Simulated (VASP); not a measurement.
# Pt in VASP: further runs

Pt is run at these levels: PBEsol; tasks: single point, relaxation of cell and atoms.

Program: VASP 6.6.1. These are calculated values, not measurements. Logs are shortened: lines on timing, memory, paths and dates and some standing lists are left out, and cuts for length are marked.

### Step 1. The cell of the first run

The typed cell holds 1 atom: a = 2.769 Å, b = 2.769 Å, c = 2.769 Å, α = 120.01°, β = 120.01°, γ = 89.99°.

### Step 2. Single point, PBEsol

The input, INCAR:

```
SYSTEM = Pt
PREC     = Accurate       ! precision mode
ENCUT    = 500            ! plane-wave cutoff, eV
EDIFF    = 1E-6           ! SCF threshold, eV
ISMEAR   = 0              ! smearing method
SIGMA    = 0.1            ! smearing width, eV
LREAL    = .FALSE.        ! projectors in reciprocal space
LASPH    = .TRUE.         ! aspherical terms in the spheres
NELM     = 120            ! most SCF steps
ALGO     = Normal         ! electronic algorithm
ISIF     = 2              ! what is computed and relaxed
LWAVE    = .FALSE.        ! write WAVECAR
LCHARG   = .TRUE.         ! write CHGCAR
GGA      = PS             ! functional
LELF     = .TRUE.         ! ELF
LVHAR    = .TRUE.       
NBANDS   = 11             ! bands
GGA_COMPAT= .FALSE.
```

The input, KPOINTS:

```
regular mesh
0
G
  8 8 8
  0 0 0
```

The input, POSCAR:

```
Pt
1.0
   -1.3841718018      1.3841718018      1.9578648627
    1.3841718018     -1.3841718018      1.9578648627
    1.3841718018      1.3841718018     -1.9578648627
Pt
1
Direct
    0.0000000000      0.0000000000      0.0000000000
```

Potentials or basis: VASP PAW PBE potentials, release 64 (Pt).

Launch:

```sh
> cat potpaw_PBE.64/Pt/POTCAR > POTCAR
> mpirun -np 1 vasp_std > vasp.out
```

OUTCAR:

```text
SYSTEM = Pt
   PREC = Accurate
   ENCUT = 500
   EDIFF = 1E-6
   ISMEAR = 0
   LREAL = .FALSE.
   LASPH = .TRUE.
   NELM = 120
   ISIF = 2
   GGA = PS

 ion  position               nearest neighbor table
   1  0.000  0.000  0.000-

  LATTYP: Found a body centered tetragonal cell.
 ALAT       =     2.7683436036
 C/A-ratio  =     1.4144666581

  Lattice vectors:

 A1 = (  -1.3841718018,   1.3841718018,   1.9578648627)
 A2 = (   1.3841718018,  -1.3841718018,   1.9578648627)
 A3 = (   1.3841718018,   1.3841718018,  -1.9578648627)

Analysis of symmetry for initial positions (statically):
=====================================================================
 Subroutine PRICEL returns:
 Original cell was already a primitive cell.

 Routine SETGRP: Setting up the symmetry group for a
 body centered tetragonal supercell.

 Subroutine GETGRP returns: Found 16 space group operations
 (whereof 16 operations were pure point group operations)
 out of a pool of 16 trial point group operations.

The static configuration has the point symmetry D_4h.

Analysis of symmetry for dynamics (positions and initial velocities):
=====================================================================
 Subroutine PRICEL returns:
 Original cell was already a primitive cell.

 Routine SETGRP: Setting up the symmetry group for a
 body centered tetragonal supercell.

 Subroutine GETGRP returns: Found 16 space group operations
 (whereof 16 operations were pure point group operations)
 out of a pool of 16 trial point group operations.

The dynamic configuration has the point symmetry D_4h.

 Subroutine INISYM returns: Found 16 space group operations
 (whereof 16 operations are pure point group operations),
 and found     1 'primitive' translations

----------------------------------------------------------------------------------------

                                     Primitive cell

  volume of cell :      15.0045

  direct lattice vectors                    reciprocal lattice vectors
    -1.384171802  1.384171802  1.957864863     0.000000000  0.361226836  0.255380241
     1.384171802 -1.384171802  1.957864863     0.361226836  0.000000000  0.255380241
     1.384171802  1.384171802 -1.957864863     0.361226836  0.361226836  0.000000000

  length of vectors
     2.768591334  2.768591334  2.768591334     0.442384329  0.442384329  0.510851890

  position of ions in fractional coordinates (direct lattice)
     0.000000000  0.000000000  0.000000000

  ion indices of the primitive-cell ions
   primitive index   ion index
                 1           1

----------------------------------------------------------------------------------------

 KPOINTS: regular mesh

Automatic generation of k-mesh.
 Grid dimensions read from file:
 generate k-points for:    8    8    8

 Generating k-lattice:

  Cartesian coordinates                     Fractional coordinates (reciprocal lattice)
     0.000000000  0.045153354  0.031922530     0.125000000  0.000000000  0.000000000
     0.045153354  0.000000000  0.031922530     0.000000000  0.125000000  0.000000000
     0.045153354  0.045153354  0.000000000     0.000000000  0.000000000  0.125000000

  Length of vectors
     0.055298041  0.055298041  0.063856486

  Shift w.r.t. Gamma in fractional coordinates (k-lattice)
     0.000000000  0.000000000  0.000000000

 Subroutine IBZKPT returns following result:
 ===========================================

 Found     59 irreducible k-points:

 Following reciprocal coordinates:
            Coordinates               Weight
  0.000000  0.000000  0.000000      1.000000
  0.125000 -0.000000  0.000000      8.000000
  0.250000 -0.000000  0.000000      8.000000
  0.375000 -0.000000  0.000000      8.000000
  0.500000 -0.000000  0.000000      4.000000
  0.125000  0.125000  0.000000      8.000000
[... 16 lines left out ...]
  0.250000  0.125000  0.125000     16.000000
  0.375000  0.125000  0.125000      8.000000
 [... further k-points ...]
   k-points           NKPTS =     59   k-points in BZ     NKDIM =     59   number of bands    NBANDS=     11
   number of dos      NEDOS =    301   number of ions     NIONS =      1
   total plane-waves  NPLWV =   8000
   dimension x,y,z NGX =    20 NGY =   20 NGZ =   20
   dimension x,y,z NGXF=    40 NGYF=   40 NGZF=   40
   ions per type =               1
   NGX,Y,Z   is equivalent  to a cutoff of  12.01, 12.01, 12.01 a.u.
   NGXF,Y,Z  is equivalent  to a cutoff of  24.02, 24.02, 24.02 a.u.
 SYSTEM =  Pt
   PREC   = accura    normal or accurate (medium, high low for compatibility)
   ISTART =      0    job   : 0-new  1-cont  2-samecut
   ICHARG =      2    charge: 1-file 2-atom 10-const
   ISPIN  =      1    spin polarized calculation?
   LNONCOLLINEAR =      F non collinear calculations
   LSORBIT =      F    spin-orbit coupling
   LASPH  =      T    aspherical Exc in radial PAW
   ENCUT  =  500.0 eV  36.75 Ry    6.06 a.u.   5.05  5.05  5.05*2*pi/ulx,y,z
   NELM   =    120;   NELMIN=  2; NELMDL= -5     # of ELM steps
   EDIFF  = 0.1E-05   stopping-criterion for ELM
   LREAL  =      F    real-space projection
   EDIFFG = 0.1E-04   stopping-criterion for IOM
   NSW    =      0    number of steps for IOM
   IBRION =     -1    ionic relax: 0-MD 1-quasi-New 2-CG
   NFREE  =      0    steps in history (QN), initial steepest desc. (CG)
   ISIF   =      2    stress and relaxation
   ISYM   =      2    0-nonsym 1-usesym 2-fastsym
   POTIM  = 0.5000    time-step for ionic-motion
   TEBEG  =    0.0;   TEEND  =   0.0 temperature during run
   PSTRESS=    0.0 pullay stress
   NELECT =      10.0000    total number of electrons
   NUPDOWN=      -1.0000    fix difference up-down
   EMIN   =  10.00;   EMAX   =-10.00  energy-range for DOS
   EFERMI =   0.00;   METHOD = LEGACY
   ISMEAR =     0;   SIGMA  =   0.10  broadening in eV -4-tet -1-fermi 0-gaus
   EFERMI_NEDOS =   21; number of points for ismear=-14 and -15
   IALGO  =     38    algorithm
   IMIX   =      4    mixing-type and parameters
     AMIX     =   0.40;   BMIX     =  1.00
     AMIX_MAG =   1.60;   BMIX_MAG =  1.00
  volume/ion in A,a.u.               =      15.00       101.26
  Fermi-wavevector in a.u.,A,eV,Ry     =   1.429993  2.702295 27.822284  2.044880
  Thomas-Fermi vector in A             =   2.549887
   LORBIT       =      0    0 simple, 1 ext, 2 COOP (PROOUT), +10 PAW based schemes
   GGA     = PS    functional components
   LHFCALC =     F    Hartree Fock is set to
   AEXX    =    0.0000 exact exchange contribution
   IVDW    =     0    specifies the selected vdW correction
   LEPSILON=     F    determine dielectric tensor
   LRPA    =     F    only Hartree local field effects (RPA)
 non-spin polarized calculation
 Gauss-broadening in eV      SIGMA  =   0.10
  energy-cutoff  :      500.00
  volume of cell :       15.00
 maximum number of plane-waves:       392
   NGX =  9   NGY =  9   NGZ =  9

 number of electron      10.0000001 magnetization

 Free energy of the ion-electron system (eV)
  ---------------------------------------------------
  ext. energy  EPLUGINS =         0.00000000
  ---------------------------------------------------
  free energy    TOTEN  =        -6.95670203 eV

  energy without entropy =       -6.94792030  energy(sigma->0) =       -6.95231116

 E-fermi :  11.1285     XC(G=0): -13.6641

 val. band max:       10.9848848448   @ k =  -0.3750   0.3750   0.3750
 cond. band min:      11.1288662548   @ k =   0.2500   0.1250   0.0000
 fundamental gap:      0.1439814100
 Fermi energy:        11.1285039848

 k-point     1 :       0.0000    0.0000    0.0000
  band No.  band energies     occupation
      1       0.8419      2.00000
      2       7.3302      2.00000
      3       7.3323      2.00000
      4       7.3323      2.00000
      5       9.5215      2.00000
      6       9.5240      2.00000
      7      25.8102      0.00000
      8      30.7907      0.00000
      9      30.7954      0.00000
     10      30.7954      0.00000
     11      36.1195      0.00000

 k-point     2 :       0.1250   -0.0000    0.0000
  band No.  band energies     occupation
      1       1.4559      2.00000
      2       7.0856      2.00000
      3       7.5522      2.00000
      4       7.5536      2.00000
      5       9.4186      2.00000
      6       9.4207      2.00000
      7      26.7111      0.00000
      8      28.3192      0.00000
      9      31.7390      0.00000
     10      31.7422      0.00000
     11      37.4624      0.00000

 k-point     3 :       0.2500   -0.0000    0.0000
  band No.  band energies     occupation
      1       2.9000      2.00000
      2       6.9721      2.00000
      3       7.7101      2.00000
      4       7.7121      2.00000
      5       9.6961      2.00000
      6       9.6968      2.00000
      7      24.4773      0.00000
      8      27.5654      0.00000
      9      33.8593      0.00000
     10      33.8618      0.00000
     11      34.7230      0.00000

 k-point     4 :       0.3750   -0.0000    0.0000
  band No.  band energies     occupation
      1       3.7081      2.00000
      2       7.4298      2.00000
      3       7.4320      2.00000
      4       8.6178      2.00000
      5      10.6636      2.00000
      6      10.6641      2.00000
      7      19.9580      0.00000
      8      26.0697      0.00000
      9      31.5983      0.00000
     10      31.6010      0.00000
     11      37.6503      0.00000
[... 239 lines left out ...]
 k-point    22 :       0.1250    0.1250    0.1250
  band No.  band energies     occupation
      1       4.1892      2.00000
      2       5.9982      2.00000
      3       7.3188      2.00000
      4       9.0068      2.00000
      5       9.0990      2.00000
      6      11.1798      0.46786
      7      24.6963      0.00000
      8      26.9480      0.00000
      9      29.1507      0.00000
     10      31.4197      0.00000
     11      35.5015      0.00000

 k-point    23 :       0.2500    0.1250    0.1250
  band No.  band energies     occupation
      1       5.0226      2.00000
      2       6.4998      2.00000
      3       6.7907      2.00000
      4       8.7140      2.00000
      5      10.4133      2.00000
      6      13.0905      0.00000
      7      20.4410      0.00000
      8      25.5863      0.00000
      9      27.4122      0.00000
     10      31.6882      0.00000
     11      35.5156      0.00000

 k-point    24 :       0.3750    0.1250    0.1250
  band No.  band energies     occupation
      1       5.0482      2.00000
      2       6.2959      2.00000
      3       7.6651      2.00000
      4       8.4487      2.00000
      5      10.9692      1.97573
      6      15.5822      0.00000
      7      16.6821      0.00000
      8      25.9174      0.00000
      9      26.2729      0.00000
     10      30.3513      0.00000
     11      37.4301      0.00000

 [... further k-points ...]

------------------------ aborting loop because EDIFF is reached ----------------------------------------

  FORCE on cell =-STRESS in cart. coord.  units (eV):
  Direction    XX          YY          ZZ          XY          YZ          ZX
  --------------------------------------------------------------------------------------
  -------------------------------------------------------------------------------------
  Total       -0.0390421     -0.0390421     -0.0417378      0.0000000     -0.0000000      0.0000000
  in kB       -4.1688963     -4.1688963     -4.4567399      0.0000000     -0.0000000      0.0000000
  external PRESSURE =      -4.2648442 kB  Pullay stress =       0.0000000 kB

 VOLUME and BASIS-vectors are now :
 -----------------------------------------------------------------------------
  energy-cutoff  :      500.00
  volume of cell :       15.00
      direct lattice vectors                 reciprocal lattice vectors
    -1.384171802  1.384171802  1.957864863     0.000000000  0.361226836  0.255380241
     1.384171802 -1.384171802  1.957864863     0.361226836  0.000000000  0.255380241
     1.384171802  1.384171802 -1.957864863     0.361226836  0.361226836  0.000000000

 POSITION                                       TOTAL-FORCE (eV/Angst)
 -----------------------------------------------------------------------------------
      0.00000      0.00000      0.00000         0.000000      0.000000     -0.000000
 -----------------------------------------------------------------------------------
    total drift:                                0.000000     -0.000000      0.000000

  FREE ENERGIE OF THE ION-ELECTRON SYSTEM (eV)
  ---------------------------------------------------
  free  energy   TOTEN  =        -6.9567020272 eV

  energy  without entropy=       -6.9479203008  energy(sigma->0) =       -6.95231116
```

It took 3.9 s on 1 thread of Intel Xeon 6975P-C (Granite Rapids), shared host; peak memory 0.13 GiB.

Results:

```
Free energy            : -6.9567 eV
Pressure               : -0.4 GPa
Band gap on the k mesh : zero (bands 5 and 6 overlap by 2.24 eV)
```

Caveat: the PAW data sets were made with another functional, which shifts forces and pressure a little; spin-orbit coupling is left out, which moves the levels of the heavy elements.

### Step 3. Single point, PBEsol

This run uses another cell than the first one, of 16.45 Å³/atom.

The input, INCAR:

```
  PREC = Accurate
  ENCUT = 500
  EDIFF = 1E-6
  ISMEAR = 0
  SIGMA = 0.1
  LREAL = F
  LASPH = T
  NELM = 120
  ALGO = Normal
  ISIF = 2
  LWAVE = F
  LCHARG = T
  GGA = PS
  LELF = T
  LVHAR = T
  NBANDS = 11
  GGA_COMPAT = F
```

The input, KPOINTS:

```
Automatic mesh
0
Gamma
  8 8 8
```

The input, POSCAR:

```
Pt
1.0
   -1.3931646063      1.3931646063      2.1194967117
    1.3931646063     -1.3931646063      2.1194967117
    1.3931646063      1.3931646063     -2.1194967117
Pt
1
Direct
    0.0000000000      0.0000000000      0.0000000000
```

Potentials or basis: VASP PAW PBE potentials, release 64 (Pt).

Launch:

```sh
> cat potpaw_PBE.64/Pt/POTCAR > POTCAR
> mpirun -np 1 vasp_std > vasp.out
```

Wall time 6.2 s (1 thread of Intel Xeon 6975P-C (Granite Rapids), shared host); peak memory 0.14 GiB.

The run converged. Its results:

| Item | Value |
| --- | --- |
| Free energy | -6.8271 eV |
| Pressure | -20.4 GPa |
| Band gap on the k mesh | zero (bands 5 and 6 overlap by 2.06 eV) |

Stress tensor (GPa, compression positive):
```
-17.36   0.00   0.00
  0.00 -17.36   0.00
  0.00   0.00 -26.50
```

Levels at points of the mesh, in eV from the Fermi level:
```csv
k point,band 2,band 3,band 4,band 5,band 6,band 7,band 8,band 9
"(0.00, 0.00, 0.00)",-3.72,-2.93,-2.93,-1.83,-0.91,15.01,18.38,19.92
"(0.50, 0.00, 0.00)",-3.63,-2.89,-0.08,-0.07,0.25,5.29,14.25,17.94
"(0.50, 0.50, 0.00)",-5.66,-0.01,0.14,0.83,2.44,8.63,10.62,10.92
"(0.50, 0.50, 0.50)",-5.72,0.14,0.43,0.43,1.16,6.87,12.03,12.03
```

Caveat: the cell stands under tension; the PAW data sets were made with another functional, which shifts forces and pressure a little; spin-orbit coupling is left out, which moves the levels of the heavy elements.

### Step 4. Single point, PBEsol

The input, INCAR:

```
SYSTEM = Pt
PREC = Accurate ; ENCUT = 500
EDIFF = 1E-6 ; ISMEAR = 0
SIGMA = 0.1 ; LREAL = .FALSE.
LASPH = .TRUE. ; NELM = 120
ALGO = Normal ; ISIF = 2
LWAVE = .FALSE. ; LCHARG = .TRUE.
GGA = PS ; LELF = .TRUE.
LVHAR = .TRUE. ; NBANDS = 11
GGA_COMPAT = .FALSE.
```

The input, KPOINTS:

```
Automatic mesh
0
G
  9 9 9
  0 0 0
```

The input, POSCAR:

```
Pt
1.0
    1.3853094685      0.7998087945      2.2577336593
   -1.3853094685      0.7998087945      2.2577336593
    0.0000000000     -1.5996175891      2.2577336593
Pt
1
Direct
    0.0000000000      0.0000000000      0.0000000000
```

Launch:

```sh
> cat potpaw_PBE.64/Pt/POTCAR > POTCAR
> mpirun -np 1 vasp_std > vasp.out
```

It took 5.5 s on 1 thread of Intel Xeon 6975P-C (Granite Rapids), shared host; peak memory 0.13 GiB.

Results (log left out):

```yaml
Free_energy: -6.9969 eV
Pressure: -0.3 GPa
Band_gap_on_the_k_mesh: zero (bands 5 and 6 overlap by 2.09 eV)
```

Stress tensor (GPa, compression positive):
```
-0.38  0.00  0.00
 0.00 -0.38  0.00
 0.00  0.00 -0.06
```

Levels at points of the mesh, in eV from the Fermi level:
| k point | band 2 | band 3 | band 4 | band 5 | band 6 | band 7 | band 8 | band 9 |
| --- | --- | --- | --- | --- | --- | --- | --- | --- |
| (0.00, 0.00, 0.00) | -3.86 | -3.86 | -3.84 | -1.65 | -1.65 | 14.59 | 19.55 | 19.55 |

Caveat: the PAW data sets were made with another functional, which shifts forces and pressure a little; spin-orbit coupling is left out, which moves the levels of the heavy elements.

[end of part 1 of 2]
